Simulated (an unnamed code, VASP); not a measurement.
**TaF3: VASP beside the unnamed code**

```
Ta F
1.0
     3.90120    0.00000    0.00000
     0.00000    3.90120    0.00000
     0.00000    0.00000    3.90120
Ta F
1 3
Direct
  0.99777 0.00018 0.00093
  0.51322 0.00140 0.00169
  0.99259 0.49259 0.98932
  0.01547 0.00433 0.50017
```

Alike in both runs: task single point; functional PBE; k mesh 3 × 3 × 3; no spin polarisation.

|  | VASP | unnamed code |
| --- | --- | --- |
| version | VASP 6.6.1 | unnamed code |
| potentials or method | VASP PAW PBE potentials, release 64 (Ta_pv, F) | plane waves, PAW |
| plane-wave cutoff (eV) | 600 | 420 |
| occupations | fermi-dirac, width 0.1 eV | fermi-dirac |
| valence electrons in the cell | 32 | 34 |

|  | VASP | unnamed code | unnamed code less VASP |
| --- | --- | --- | --- |
| rms of the force components (eV/Å) | 1.033 | 0.988 | -0.0446 |

Atom by atom the forces differ by 0.045 eV/Å (rms over components). VASP's potentials hold 32 valence electrons a cell and the unnamed code's 34, so a difference there can come from the potentials and not from the codes.

The k mesh is coarse, so the values compare programs but aren't converged. Spin-orbit coupling is off throughout.
